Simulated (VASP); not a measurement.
Write the native input for VASP 6.6.1 that does the following.

```yaml
Task: single point
Functional: PBE
Potentials_or_basis: VASP PAW PBE potentials, release 64 (C)
Cutoff: 600 eV
k_mesh: 11 × 11 × 4
Occupations: fermi-dirac, width 0.05 eV
Spin: no spin polarisation
Dipole_correction: no
Further_INCAR_settings: ALGO = Normal; EDIFF = 1e-06; NBANDS = 16
```

The structure of C lies in POSCAR:

```
C
1.0
    2.4022944008      0.0000000000      0.0000000000
   -1.2011472004      2.0804482242      0.0000000000
    0.0000000000      0.0000000000      6.6038781300
C
4
Direct
    0.0000000000      0.0000000000      0.0000000000
    0.0000000000      0.0000000000      0.5000000000
    0.3333333333      0.6666666667      0.0050000000
    0.6666666667      0.3333333333      0.5050000000
```

The input as run:

INCAR

```
SYSTEM = C
ALGO = Normal
EDIFF = 1E-6
ENCUT = 600
GGA = PE
GGA_COMPAT = .False.
ISIF = 2
ISMEAR = -1
LASPH = .True.
LCHARG = .False.
LREAL = .False.
LWAVE = .False.
NBANDS = 16
NELM = 120
PREC = Accurate
SIGMA = 0.05
```

KPOINTS

```
k-points
0
Gamma
  11 11 4
  0 0 0
```

Potentials or basis: VASP PAW PBE potentials, release 64 (C).

Command:

```sh
$ cat potpaw_PBE.64/C/POTCAR > POTCAR
$ mpirun -np 1 vasp_std > vasp.out
```

Results of the run:

```
Pressure      : 25.8 GPa
Largest force : 0.541 eV/Å
```

Caveat: the stress differs along the axes, from 4 to 37 GPa; this functional lacks dispersion, which binds layers or chains, so the pressure and a relaxed spacing across them are unreliable.

Run time: 31 s on 1 thread of Intel Xeon 8481C, with other jobs on the host, peak memory 0.16 GiB.
